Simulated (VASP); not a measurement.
Input of a VASP 6.6.1 run:

The input INCAR:

```
SYSTEM = Ni4H8NO8
PREC = Accurate
ENCUT = 520
EDIFF = 1E-6
ISMEAR = -1
SIGMA = 0.05
LREAL = Auto
LASPH = .TRUE.
NELM = 200
ALGO = Normal
ISIF = 2
LWAVE = .FALSE.
LCHARG = .FALSE.
ISPIN = 2
MAGMOM = 1.38 1.33 0.72 1.38 0 0 0 0 0 0 0 0 0.08 0.07 0.08 0.07 0.08 0.07 0.07 0.09 1.15
LORBIT = 11
LMAXMIX = 4
NBANDS = 86
GGA_COMPAT = .FALSE.
```

The input KPOINTS:

```
Automatic mesh
0
G
  2 2 1
  0 0 0
```

POSCAR

```
Ni4H8NO8
1.0
    6.2881770000      0.0000000000      0.0000000000
    3.1433160000      5.4528830000      0.0000000000
    0.4656550000      0.2418370000      6.6999830000
Ni H O N
4 8 8 1
Direct
    0.0625139240      0.4513136973     -0.0056268799
    0.0524578574      0.9432654093      0.0007611960
    0.5551479796      0.4483459209      0.0058806119
    0.5556141311      0.9394313558      0.0061641947
    0.3778928164      0.2842833736      0.2842246018
    0.2507900277      0.1059212644      0.7216585475
    0.3804248862      0.6919905879      0.2739708444
    0.3102646898      0.5563547537      0.7061062692
    0.7715549175      0.3318545843      0.2813290720
    0.6964018563      0.2094858098      0.7145242010
    0.9510978038      0.7491004606      0.2672991857
    0.6401377219      0.6331626601      0.7328824566
    0.3799256537      0.2714912164      0.1388958748
    0.2280371264      0.1063741700      0.8665096613
    0.3860040032      0.7586716793      0.1337764588
    0.2574413003      0.5875322600      0.8627932340
    0.8609294459      0.2852570527      0.1378063198
    0.7303399159      0.1357287225      0.8612708420
    0.8882273235      0.7666673443      0.1284033109
    0.7316435339      0.6190458559      0.8597335247
    0.5791279902      0.4472388420      0.4989266391
```

Potentials or basis: VASP PAW LDA potentials, release 64 (Ni_sv_GW, H, O, N).

Run with:

```sh
$ cat potpaw_LDA.64/Ni_sv_GW/POTCAR potpaw_LDA.64/H/POTCAR potpaw_LDA.64/O/POTCAR potpaw_LDA.64/N/POTCAR > POTCAR
$ mpirun -np 1 vasp_std > vasp.out
```

Q: What does it give for the site moments?

A: Ni +1.40, +1.37, +0.04, +1.47; H +0.00, +0.01 (each value once); O +0.10, +0.17, +0.06, +0.12, +0.11, +0.05, +0.09 (each value once); N -0.92 μB.

Q: Estimate the pressure.

A: -10.0 GPa.

Forces in eV/Å, atoms in the order of the input:
```
Ni  -0.848 -1.037 -0.042
Ni   0.207  0.363 -0.631
Ni   0.170 -1.013 -0.877
Ni   0.090  0.299 -0.174
H    0.063 -0.102  0.178
H   -0.158  0.023 -0.223
H    0.684  0.239  0.298
H    0.243  0.315  1.491
H    0.518 -0.278  0.114
H    0.232 -0.337  0.592
H   -1.137  0.153 -1.065
H    1.222 -0.442  0.497
O    0.121 -0.054 -0.034
O    0.387  0.274  0.527
O   -0.703 -0.229  0.424
O    0.307  0.124 -1.826
O   -0.191  0.542  0.544
O   -0.583  0.540 -0.444
O    1.188  0.062  1.360
O   -1.324  0.621 -0.774
N   -0.488 -0.064  0.064
```

Caveat: the k points lie up to 0.94 Å⁻¹ apart, too coarse for converged energies, forces and pressures.

Run time: the LDA single point behind this (21 atoms in its input) took 28 min of wall time on one MPI rank of Intel Xeon Platinum 8375C (Ice Lake). The host was shared with other jobs, which can slow a run.
